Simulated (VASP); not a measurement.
# MoS2 (m.a) in VASP: single point with PBEsol+D4

Aim: the single point of MoS2 (m.a) with PBEsol+D4.

Everything below comes from runs of VASP 6.6.1. Logs are shortened: lines on timing, memory, paths and dates and some standing lists are left out, and cuts for length are marked.

### 1 The cell of the first run

The cell holds a slab with vacuum, 3 atoms: a = 3.128 Å, b = 3.128 Å, c = 24.460 Å, α = 90.00°, β = 90.00°, γ = 120.00°.

### 2 Single point, PBEsol+D4

The input, INCAR:

```
SYSTEM = MoS2
ALGO = Normal
DIPOL = 0.5 0.5 0.378
EDIFF = 1E-6
ENCUT = 400
GGA = PS
GGA_COMPAT = .False.
IDIPOL = 3
ISIF = 2
ISMEAR = 0
IVDW = 13
LASPH = .True.
LCHARG = .True.
LDIPOL = .True.
LELF = .True.
LREAL = .False.
LVACPOTAV = .True.
LVHAR = .True.
LWAVE = .False.
NBANDS = 20
NELM = 120
NELMDL = -8
PREC = Accurate
SIGMA = 0.04
```

The input, KPOINTS:

```
k-points
0
Gamma
  12 12 1
  0 0 0
```

The input, POSCAR:

```
MoS2
1.0
    3.1279545339      0.0000000000      0.0000000000
   -1.5639772670      2.7088880883      0.0000000000
    0.0000000000      0.0000000000     24.4600000000
S Mo
2 1
Direct
    0.6666666667      0.3333333333      0.3137592742
    0.6666666667      0.3333333333      0.4413022337
    0.3333333333      0.6666666667      0.3775205219
```

Potentials or basis: VASP PAW PBE potentials, release 64 (S, Mo_sv).

Command:

```
> cat potpaw_PBE.64/S/POTCAR potpaw_PBE.64/Mo_sv/POTCAR > POTCAR
> mpirun -np 1 vasp_std > vasp.out
```

OUTCAR:

```text
SYSTEM = MoS2
   EDIFF = 1E-6
   ENCUT = 400
   GGA = PS
   ISIF = 2
   ISMEAR = 0
   IVDW = 13
   LASPH = .True.
   LREAL = .False.
   NELM = 120
   NELMDL = -8
   PREC = Accurate

 ion  position               nearest neighbor table
   1  0.667  0.333  0.314-   3 2.39   3 2.39   3 2.39
   2  0.667  0.333  0.441-   3 2.39   3 2.39   3 2.39
   3  0.333  0.667  0.378-   1 2.39   1 2.39   1 2.39   2 2.39   2 2.39   2 2.39

  LATTYP: Found a hexagonal cell.
 ALAT       =     3.1279545339
 C/A-ratio  =     7.8198067571

  Lattice vectors:

 A1 = (   3.1279545339,   0.0000000000,   0.0000000000)
 A2 = (  -1.5639772670,   2.7088880883,   0.0000000000)
 A3 = (   0.0000000000,   0.0000000000,  24.4600000000)

Analysis of symmetry for initial positions (statically):
=====================================================================
 Subroutine PRICEL returns:
 Original cell was already a primitive cell.

 Routine SETGRP: Setting up the symmetry group for a
 hexagonal supercell.

 Subroutine GETGRP returns: Found  6 space group operations
 (whereof  6 operations were pure point group operations)
 out of a pool of 24 trial point group operations.

The static configuration has the point symmetry C_3v.

Analysis of symmetry for dynamics (positions and initial velocities):
=====================================================================
 Subroutine PRICEL returns:
 Original cell was already a primitive cell.

 Routine SETGRP: Setting up the symmetry group for a
 hexagonal supercell.

 Subroutine GETGRP returns: Found  6 space group operations
 (whereof  6 operations were pure point group operations)
 out of a pool of 24 trial point group operations.

The dynamic configuration has the point symmetry C_3v.

 Subroutine INISYM returns: Found  6 space group operations
 (whereof  6 operations are pure point group operations),
 and found     1 'primitive' translations

----------------------------------------------------------------------------------------

                                     Primitive cell

  volume of cell :     207.2564

  direct lattice vectors                    reciprocal lattice vectors
     3.127954534  0.000000000  0.000000000     0.319697741  0.184577577  0.000000000
    -1.563977267  2.708888088  0.000000000     0.000000000  0.369155154  0.000000000
     0.000000000  0.000000000 24.460000000     0.000000000  0.000000000  0.040883074

  length of vectors
[... 79 lines left out ...]
   LREAL  =      F    real-space projection
   EDIFFG = 0.1E-04   stopping-criterion for IOM
   NSW    =      0    number of steps for IOM
   IBRION =     -1    ionic relax: 0-MD 1-quasi-New 2-CG
   NFREE  =      0    steps in history (QN), initial steepest desc. (CG)
   ISIF   =      2    stress and relaxation
   ISYM   =      2    0-nonsym 1-usesym 2-fastsym
   POTIM  = 0.5000    time-step for ionic-motion
   TEBEG  =    0.0;   TEEND  =   0.0 temperature during run
   PSTRESS=    0.0 pullay stress
   NELECT =      26.0000    total number of electrons
   NUPDOWN=      -1.0000    fix difference up-down
   EMIN   =  10.00;   EMAX   =-10.00  energy-range for DOS
   EFERMI =   0.00;   METHOD = LEGACY
   ISMEAR =     0;   SIGMA  =   0.04  broadening in eV -4-tet -1-fermi 0-gaus
   EFERMI_NEDOS =   21; number of points for ismear=-14 and -15
   IALGO  =     38    algorithm
   IMIX   =      4    mixing-type and parameters
     AMIX     =   0.40;   BMIX     =  1.00
     AMIX_MAG =   1.60;   BMIX_MAG =  1.00
  volume/ion in A,a.u.               =      69.09       466.21
  Fermi-wavevector in a.u.,A,eV,Ry     =   0.819527  1.548682  9.138007  0.671625
  Thomas-Fermi vector in A             =   1.930348
   LORBIT       =      0    0 simple, 1 ext, 2 COOP (PROOUT), +10 PAW based schemes
   GGA     = PS    functional components
   LHFCALC =     F    Hartree Fock is set to
   AEXX    =    0.0000 exact exchange contribution
   IVDW    =    13    specifies the selected vdW correction
   LEPSILON=     F    determine dielectric tensor
   LRPA    =     F    only Hartree local field effects (RPA)
 non-spin polarized calculation
 Gauss-broadening in eV      SIGMA  =   0.04
  energy-cutoff  :      400.00
  volume of cell :      207.26
 maximum number of plane-waves:      3795
   NGX = 11   NGY = 11   NGZ = 79

 dipolmoment           0.000000      0.000000      0.000004 electrons x Angstroem

 number of electron      26.0000003 magnetization

 dipolmoment           0.000000      0.000000     -0.000017 electrons x Angstroem

 Free energy of the ion-electron system (eV)
  ---------------------------------------------------
  ext. energy  EPLUGINS =         0.00000000
  ---------------------------------------------------
  free energy    TOTEN  =       -23.42112376 eV

  energy without entropy =      -23.42112376  energy(sigma->0) =      -23.42112376

 E-fermi :  -2.3206     XC(G=0):  -3.1951

 val. band max:       -2.6529241714   @ k =   0.3333   0.3333   0.0000
 cond. band min:      -0.7972433625   @ k =   0.3333   0.3333   0.0000
 fundamental gap:      1.8556808089
 Fermi energy:        -2.3205853197

 k-point     1 :       0.0000    0.0000    0.0000
  band No.  band energies     occupation
      1     -63.3362      2.00000
      2     -37.5617      2.00000
      3     -37.2808      2.00000
      4     -37.2808      2.00000
      5     -16.9224      2.00000
      6     -15.5575      2.00000
[... 426 lines left out ...]
     19       4.9794      0.00000
     20       7.0292      0.00000

------------------------ aborting loop because EDIFF is reached ----------------------------------------

  DFT-D4 for vdW energy calculation

  Edisp (eV):   -0.51373

  FORCE on cell =-STRESS in cart. coord.  units (eV):
  Direction    XX          YY          ZZ          XY          YZ          ZX
  --------------------------------------------------------------------------------------
  -------------------------------------------------------------------------------------
  Total      -0.16222    -0.16222    -0.07522     0.00000     0.00000     0.00000
  in kB      -1.25399    -1.25399    -0.58147     0.00000     0.00000     0.00000
  external pressure =       -1.03 kB  Pullay stress =        0.00 kB

 VOLUME and BASIS-vectors are now :
 -----------------------------------------------------------------------------
  energy-cutoff  :      400.00
  volume of cell :      207.26
      direct lattice vectors                 reciprocal lattice vectors
     3.127954534  0.000000000  0.000000000     0.319697741  0.184577577  0.000000000
    -1.563977267  2.708888088  0.000000000     0.000000000  0.369155154  0.000000000
     0.000000000  0.000000000 24.460000000     0.000000000  0.000000000  0.040883074

 POSITION                                       TOTAL-FORCE (eV/Angst)
 -----------------------------------------------------------------------------------
      1.56398      0.90296      7.67455        -0.000000      0.000000     -0.013783
      1.56398      0.90296     10.79425        -0.000000      0.000000      0.005345
     -0.00000      1.80593      9.23415         0.000000     -0.000000      0.008438
 -----------------------------------------------------------------------------------
    total drift:                                0.000001     -0.000001     -0.000303

  FREE ENERGIE OF THE ION-ELECTRON SYSTEM (eV)
  ---------------------------------------------------
  free  energy   TOTEN  =       -23.9348514215 eV

  energy  without entropy=      -23.9348514215  energy(sigma->0) =      -23.93485142

 vacuum level on the upper side and lower side of the slab         3.272         3.273
```

It took 82 s on 1 thread of Intel Xeon 6975P-C, shared host; peak memory 0.26 GiB.

What came out:

```yaml
Free_energy: -23.9349 eV
Largest_force: 0.014 eV/Å
Band_gap_on_the_k_mesh: 1.86 eV, direct
Dispersion_energy_per_atom: -0.171 eV
```

Forces on the atoms (eV/Å):
```
S    0.000  0.000 -0.014
S    0.000  0.000  0.005
Mo   0.000  0.000  0.008
```

Caveat: the PAW data sets were made with another functional, which shifts forces and pressure a little.
